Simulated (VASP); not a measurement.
## La: single point with PBE

La:

```
La
1.0
     3.77972    0.00000    0.00000
    -1.88986    3.27334    0.00000
     0.00000    0.00000    6.10309
La
2
Direct
  0.33333 0.66667 0.25000
  0.66667 0.33333 0.75000
```

```yaml
Program: VASP 6.6.1
Task: single point
Functional: PBE
Potentials_or_basis: VASP PAW PBE potentials, release 64 (La)
Cutoff: 500 eV
k_mesh: 13 × 13 × 7
Occupations: fermi-dirac, width 0.1 eV
Spin: no spin polarisation
Dipole_correction: no
Further_INCAR_settings: ALGO = Normal; EDIFF = 1e-06; NBANDS = 18
```

```
Pressure               : 0.1 GPa
Band gap on the k mesh : zero (bands 11 and 12 overlap by 1.31 eV)
```

Levels at points of the mesh, in eV from the Fermi level:
| k point | band 9 | band 10 | band 11 | band 12 | band 13 | band 14 |
| --- | --- | --- | --- | --- | --- | --- |
| (0.00, 0.00, 0.00) | -3.17 | -1.72 | 1.11 | 1.32 | 1.32 | 1.54 |

Wall time 2.8 min on 1 thread of Intel(R) Xeon(R) Processor (Emerald Rapids) (shared host), peak memory 0.26 GiB.

Caveat: spin-orbit coupling is left out, which moves the levels of the heavy elements.
